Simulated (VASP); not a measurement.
# Si2P3 (Pm-3m) in VASP: relaxation of cell and atoms with PBE

Aim: the relaxation of cell and atoms of Si2P3 with PBE.

All numbers are computed with VASP 6.6.1; they aren't measurements. Logs are shortened: lines on timing, memory, paths and dates and some standing lists are left out, and cuts for length are marked.

## Step 1: The cell of the first run

Symmetry: Pm-3m, No. 221, cubic system. The conventional cell has a = 4.773 Å, b = 4.773 Å, c = 4.773 Å, α = 90.00°, β = 90.00°, γ = 90.00°. Within 4.4 Å of Si (site symmetry m-3m) lie 12 P at 3.38 Å and 8 Si at 4.13 Å. Within 3.2 Å of Si (site symmetry m-3m) lie 6 P at 2.39 Å. Within 3.2 Å of P (site symmetry 4/mmm) lie 2 Si at 2.39 Å.

The cell was generated, and may not be a known phase.

## Step 2: Relaxation of cell and atoms, PBE

INCAR

```
SYSTEM = Si2P3
ALGO     = Normal         ! electronic algorithm
EDIFF    = 1E-7           ! SCF threshold, eV
EDIFFG   = -0.08          ! ionic threshold
ENCUT    = 500            ! plane-wave cutoff, eV
GGA      = PE             ! functional
GGA_COMPAT= .False.      
IBRION   = 2              ! ionic algorithm
ISIF     = 3              ! what is computed and relaxed
ISMEAR   = 0              ! smearing method
LASPH    = .True.         ! aspherical terms in the spheres
LCHARG   = .False.        ! write CHGCAR
LREAL    = .False.        ! projectors in reciprocal space
LWAVE    = .False.        ! write WAVECAR
NELM     = 120            ! most SCF steps
NELMIN   = 4            
NSW      = 36             ! ionic steps
PREC     = Accurate       ! precision mode
SIGMA    = 0.2            ! smearing width, eV
```

KPOINTS

```
k-points
0
Gamma
  4 4 4
  0 0 0
```

POSCAR

```
Si2P3
1.0
    4.7733507400      0.0000000000      0.0000000000
    0.0000000000      4.7733507400      0.0000000000
    0.0000000000      0.0000000000      4.7733507400
Si P
2 3
Direct
    0.0000000000      0.0000000000      0.0000000000
    0.5000000000      0.5000000000      0.5000000000
    0.0000000000      0.5000000000      0.5000000000
    0.5000000000      0.0000000000      0.5000000000
    0.5000000000      0.5000000000      0.0000000000
```

Potentials or basis: VASP PAW PBE potentials, release 64 (Si, P).

Started as:

```console
$ cat potpaw_PBE.64/Si/POTCAR potpaw_PBE.64/P/POTCAR > POTCAR
$ mpirun -np 1 vasp_std > vasp.out
```

OUTCAR:

```text
SYSTEM = Si2P3
   EDIFF = 1E-7
   EDIFFG = -0.08
   ENCUT = 500
   GGA = PE
   IBRION = 2
   ISIF = 3
   ISMEAR = 0
   LASPH = .True.
   LREAL = .False.
   NELM = 120
   NELMIN = 4
   NSW = 36
   PREC = Accurate

 ion  position               nearest neighbor table
   1  0.000  0.000  0.000-
   2  0.500  0.500  0.500-   3 2.39   4 2.39   5 2.39   5 2.39   4 2.39   3 2.39
   3  0.000  0.500  0.500-   2 2.39   2 2.39
   4  0.500  0.000  0.500-   2 2.39   2 2.39
   5  0.500  0.500  0.000-   2 2.39   2 2.39

  LATTYP: Found a simple cubic cell.
 ALAT       =     4.7733507400

  Lattice vectors:

 A1 = (   4.7733507400,   0.0000000000,   0.0000000000)
 A2 = (   0.0000000000,   4.7733507400,   0.0000000000)
 A3 = (   0.0000000000,   0.0000000000,   4.7733507400)

Analysis of symmetry for initial positions (statically):
=====================================================================
 Subroutine PRICEL returns:
 Original cell was already a primitive cell.

 Routine SETGRP: Setting up the symmetry group for a
 simple cubic supercell.

 Subroutine GETGRP returns: Found 48 space group operations
 (whereof 48 operations were pure point group operations)
 out of a pool of 48 trial point group operations.

The static configuration has the point symmetry O_h .

Analysis of symmetry for dynamics (positions and initial velocities):
=====================================================================
 Subroutine PRICEL returns:
 Original cell was already a primitive cell.

 Routine SETGRP: Setting up the symmetry group for a
 simple cubic supercell.

 Subroutine GETGRP returns: Found 48 space group operations
 (whereof 48 operations were pure point group operations)
 out of a pool of 48 trial point group operations.

The dynamic configuration has the point symmetry O_h .

 Subroutine INISYM returns: Found 48 space group operations
 (whereof 48 operations are pure point group operations),
 and found     1 'primitive' translations

----------------------------------------------------------------------------------------

                                     Primitive cell

  volume of cell :     108.7602

  direct lattice vectors                    reciprocal lattice vectors
     4.773350740  0.000000000  0.000000000     0.209496443  0.000000000  0.000000000
     0.000000000  4.773350740  0.000000000     0.000000000  0.209496443  0.000000000
     0.000000000  0.000000000  4.773350740     0.000000000  0.000000000  0.209496443

  length of vectors
     4.773350740  4.773350740  4.773350740     0.209496443  0.209496443  0.209496443

  position of ions in fractional coordinates (direct lattice)
     0.000000000  0.000000000  0.000000000
     0.500000000  0.500000000  0.500000000
     0.000000000  0.500000000  0.500000000
     0.500000000  0.000000000  0.500000000
     0.500000000  0.500000000  0.000000000

  ion indices of the primitive-cell ions
   primitive index   ion index
                 1           1
                 2           2
                 3           3
                 4           4
                 5           5

----------------------------------------------------------------------------------------

 KPOINTS: k-points

Automatic generation of k-mesh.
 Grid dimensions read from file:
 generate k-points for:    4    4    4

 Generating k-lattice:

  Cartesian coordinates                     Fractional coordinates (reciprocal lattice)
     0.052374111  0.000000000  0.000000000     0.250000000  0.000000000  0.000000000
     0.000000000  0.052374111  0.000000000     0.000000000  0.250000000  0.000000000
     0.000000000  0.000000000  0.052374111     0.000000000  0.000000000  0.250000000

  Length of vectors
     0.052374111  0.052374111  0.052374111

  Shift w.r.t. Gamma in fractional coordinates (k-lattice)
     0.000000000  0.000000000  0.000000000

 Subroutine IBZKPT returns following result:
 ===========================================

 Found     10 irreducible k-points:

 Following reciprocal coordinates:
            Coordinates               Weight
  0.000000  0.000000  0.000000      1.000000
  0.250000  0.000000  0.000000      6.000000
  0.500000  0.000000  0.000000      3.000000
  0.250000  0.250000  0.000000     12.000000
  0.500000  0.250000  0.000000     12.000000
  0.500000  0.500000  0.000000      3.000000
  0.250000  0.250000  0.250000      8.000000
  0.500000  0.250000  0.250000     12.000000
  0.500000  0.500000  0.250000      6.000000
  0.500000  0.500000  0.500000      1.000000
   k-points           NKPTS =     10   k-points in BZ     NKDIM =     10   number of bands    NBANDS=     15
   number of dos      NEDOS =    301   number of ions     NIONS =      5
   total plane-waves  NPLWV =  46656
   dimension x,y,z NGX =    36 NGY =   36 NGZ =   36
   dimension x,y,z NGXF=    72 NGYF=   72 NGZF=   72
   ions per type =               2   3
   NGX,Y,Z   is equivalent  to a cutoff of  12.54, 12.54, 12.54 a.u.
   NGXF,Y,Z  is equivalent  to a cutoff of  25.08, 25.08, 25.08 a.u.
 SYSTEM =  Si2P3
   PREC   = accura    normal or accurate (medium, high low for compatibility)
   ISTART =      0    job   : 0-new  1-cont  2-samecut
   ICHARG =      2    charge: 1-file 2-atom 10-const
   ISPIN  =      1    spin polarized calculation?
   LNONCOLLINEAR =      F non collinear calculations
   LSORBIT =      F    spin-orbit coupling
   LASPH  =      T    aspherical Exc in radial PAW
   ENCUT  =  500.0 eV  36.75 Ry    6.06 a.u.   8.70  8.70  8.70*2*pi/ulx,y,z
   NELM   =    120;   NELMIN=  4; NELMDL= -5     # of ELM steps
   EDIFF  = 0.1E-06   stopping-criterion for ELM
   LREAL  =      F    real-space projection
   EDIFFG = -.8E-01   stopping-criterion for IOM
   NSW    =     36    number of steps for IOM
   IBRION =      2    ionic relax: 0-MD 1-quasi-New 2-CG
   NFREE  =      1    steps in history (QN), initial steepest desc. (CG)
   ISIF   =      3    stress and relaxation
   ISYM   =      2    0-nonsym 1-usesym 2-fastsym
   POTIM  = 0.5000    time-step for ionic-motion
   TEBEG  =    0.0;   TEEND  =   0.0 temperature during run
   PSTRESS=    0.0 pullay stress
   NELECT =      23.0000    total number of electrons
   NUPDOWN=      -1.0000    fix difference up-down
   EMIN   =  10.00;   EMAX   =-10.00  energy-range for DOS
   EFERMI =   0.00;   METHOD = LEGACY
   ISMEAR =     0;   SIGMA  =   0.20  broadening in eV -4-tet -1-fermi 0-gaus
   EFERMI_NEDOS =   21; number of points for ismear=-14 and -15
   IALGO  =     38    algorithm
   IMIX   =      4    mixing-type and parameters
     AMIX     =   0.40;   BMIX     =  1.00
     AMIX_MAG =   1.60;   BMIX_MAG =  1.00
  volume/ion in A,a.u.               =      21.75       146.79
  Fermi-wavevector in a.u.,A,eV,Ry     =   0.975351  1.843145 12.943342  0.951309
  Thomas-Fermi vector in A             =   2.105883
   LORBIT       =      0    0 simple, 1 ext, 2 COOP (PROOUT), +10 PAW based schemes
   GGA     = PE    functional components
   LHFCALC =     F    Hartree Fock is set to
   AEXX    =    0.0000 exact exchange contribution
   IVDW    =     0    specifies the selected vdW correction
   LEPSILON=     F    determine dielectric tensor
   LRPA    =     F    only Hartree local field effects (RPA)
 conjugate gradient relaxation of ions
 non-spin polarized calculation
 Gauss-broadening in eV      SIGMA  =   0.20
  energy-cutoff  :      500.00
  volume of cell :      108.76
 maximum number of plane-waves:      2800
 NGX is ok and might be reduce to    36

--------------------------------------- Ionic step        1  -------------------------------------------

 number of electron      22.9999998 magnetization

 Free energy of the ion-electron system (eV)
  ---------------------------------------------------
  ext. energy  EPLUGINS =         0.00000000
  ---------------------------------------------------
  free energy    TOTEN  =       -22.20442094 eV

  energy without entropy =      -22.15654190  energy(sigma->0) =      -22.18048142

 E-fermi :   4.8794     XC(G=0):  -9.4938

 val. band max:        4.8459930931   @ k =   0.0000   0.0000   0.0000
 cond. band min:       4.9782134973   @ k =   0.5000   0.0000   0.0000
 fundamental gap:      0.1322204041
 Fermi energy:         4.8793916113

 k-point     1 :       0.0000    0.0000    0.0000
  band No.  band energies     occupation
      1      -8.2458      2.00000
      2      -3.9551      2.00000
      3      -3.9551      2.00000
      4      -1.6525      2.00000
      5      -0.6693      2.00000
      6      -0.6693      2.00000
      7      -0.6693      2.00000
      8       2.8154      2.00000
      9       4.0676      2.00000
     10       4.0676      2.00000
     11       4.0676      2.00000
     12       4.8460      1.18669
     13       4.8460      1.18669
     14       4.8460      1.18669
     15       8.2554      0.00000
[... 221 lines left out ...]
 POSITION                                       TOTAL-FORCE (eV/Angst)
 -----------------------------------------------------------------------------------
      0.00000      0.00000      0.00000         0.000000      0.000000     -0.000000
      2.23332      2.23332      2.23332         0.000000      0.000000     -0.000000
     -0.00000      2.23332      2.23332        -0.000000      0.000000      0.000000
      2.23332     -0.00000      2.23332         0.000000     -0.000000     -0.000000
      2.23332      2.23332      0.00000        -0.000000      0.000000     -0.000000
 -----------------------------------------------------------------------------------
    total drift:                               -0.000000      0.000000      0.000000

  FREE ENERGIE OF THE ION-ELECTRON SYSTEM (eV)
  ---------------------------------------------------
  free  energy   TOTEN  =       -22.8546417040 eV

  energy  without entropy=      -22.8079366595  energy(sigma->0) =      -22.83128918

--------------------------------------- Ionic step        3  -------------------------------------------

 number of electron      22.9999999 magnetization

 Free energy of the ion-electron system (eV)
  ---------------------------------------------------
  ext. energy  EPLUGINS =         0.00000000
  ---------------------------------------------------
  free energy    TOTEN  =       -22.85994459 eV

  energy without entropy =      -22.81231307  energy(sigma->0) =      -22.83612883

 E-fermi :   6.8010     XC(G=0): -10.2400

 val. band max:        6.7964986686   @ k =   0.5000   0.0000   0.0000
 cond. band min:       6.8555391551   @ k =   0.5000   0.5000   0.0000
 fundamental gap:      0.0590404865
 Fermi energy:         6.8010323887

 k-point     1 :       0.0000    0.0000    0.0000
  band No.  band energies     occupation
      1      -7.6881      2.00000
      2      -2.1670      2.00000
      3      -2.1670      2.00000
      4       0.1393      2.00000
      5       0.2419      2.00000
      6       0.2419      2.00000
      7       0.2419      2.00000
      8       5.8768      2.00000
      9       5.8768      2.00000
     10       5.8768      2.00000
     11       5.9996      2.00000
     12       6.7352      1.35868
     13       6.7352      1.35868
     14       6.7352      1.35868
     15      10.1876      0.00000
[... 182 lines left out ...]
 POSITION                                       TOTAL-FORCE (eV/Angst)
 -----------------------------------------------------------------------------------
      0.00000      0.00000      0.00000         0.000000      0.000000      0.000000
      2.24448      2.24448      2.24448         0.000000      0.000000      0.000000
     -0.00000      2.24448      2.24448        -0.000000      0.000000      0.000000
      2.24448     -0.00000      2.24448         0.000000     -0.000000      0.000000
      2.24448      2.24448      0.00000        -0.000000      0.000000      0.000000
 -----------------------------------------------------------------------------------
    total drift:                               -0.000000      0.000000      0.000000

  FREE ENERGIE OF THE ION-ELECTRON SYSTEM (eV)
  ---------------------------------------------------
  free  energy   TOTEN  =       -22.8599445895 eV

  energy  without entropy=      -22.8123130656  energy(sigma->0) =      -22.83612883

 reached required accuracy - stopping structural energy minimisation
```

Wall time 38 s (1 thread of Intel Xeon (Emerald Rapids), shared host); peak memory 0.2 GiB.

Results:

```yaml
Free_energy: -22.8599 eV
Relaxed_volume: 18.09 Å³/atom
Relaxed_cell: a = 4.489 Å, b = 4.489 Å, c = 4.489 Å, α = 90.00°, β = 90.00°, γ = 90.00°
Space_group_after_relaxing_to_0.1_Å: Pm-3m (No. 221)
Energy_gained_by_relaxing: 131.1 meV/atom
Ionic_steps: 3
Pressure_after_relaxing: 0.0 GPa
Band_gap_on_the_k_mesh: zero (an odd number of electrons rules out a gap without spin polarisation)
```

The path:
```tsv
step	energy change (eV)	largest force (eV/Å)	pressure (GPa)	volume (Å³)
1	0.0000	0.0000	-9.81	108.76
2	-0.6502	0.0000	1.25	89.11
3	-0.6555	0.0000	0.04	90.46
```

Final structure:
```
Si P
1.0
     4.48896    0.00000    0.00000
     0.00000    4.48896    0.00000
     0.00000    0.00000    4.48896
Si P
2 3
Direct
  0.00000 0.00000 0.00000
  0.50000 0.50000 0.50000
  0.00000 0.50000 0.50000
  0.50000 0.00000 0.50000
  0.50000 0.50000 0.00000
```

Caveat: the volume moved by over 15 % at a fixed basis, so the end points are rough; an odd number of electrons without spin polarisation forces a metal; a magnetic or distorted state may lie lower.

The gap in the log of VASP goes by the Fermi energy; the results here count the filled bands.